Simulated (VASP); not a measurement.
GaAs:

```
Ga As
1.0
     0.00000    2.83500    2.83500
     2.83500    0.00000    2.83500
     2.83500    2.83500    0.00000
Ga As
1 1
Direct
  0.00000 0.00000 0.00000
  0.25000 0.25000 0.25000
```

| Quantity | Value |
| --- | --- |
| Program | VASP 6.6.1 |
| Task | relaxation of cell and atoms |
| Functional | LDA |
| Potentials or basis | VASP PAW LDA potentials, release 64 (Ga_d, As) |
| Cutoff | 500 eV |
| k mesh | 12 × 12 × 12 |
| Occupations | gaussian, width 0.01 eV |
| Spin | no spin polarisation |

At the start: pressure -2.2 GPa; volume 22.79 Å³/atom.

Problem. How do energy, volume and symmetry change on relaxing?

Solution. Over 3 steps the energy falls by 4.9 meV/atom and the volume is 22.08 Å³/atom (-3.1 %); space group F-43m (No. 216, to 0.1 Å) before and after.

Step by step:
| step | energy change (eV) | largest force (eV/Å) | pressure (GPa) | volume (Å³) |
| --- | --- | --- | --- | --- |
| 1 | 0.0000 | 0.0000 | -2.16 | 45.57 |
| 2 | -0.0078 | 0.0000 | 1.03 | 43.58 |
| 3 | -0.0097 | 0.0000 | 0.01 | 44.17 |

Final structure:
```
Ga As
1.0
     0.00000    2.80559    2.80559
     2.80559    0.00000    2.80559
     2.80559    2.80559    0.00000
Ga As
1 1
Cartesian
  0.0000 0.0000 0.0000
  1.4028 1.4028 1.4028
```

Run time: the LDA cell relaxation behind this (2 atoms in its input) took 68 s (wall time) on one MPI rank of Intel Xeon (Emerald Rapids). Launch command: `mpirun -np 1 vasp_std > vasp.out`. The host was shared with other jobs.
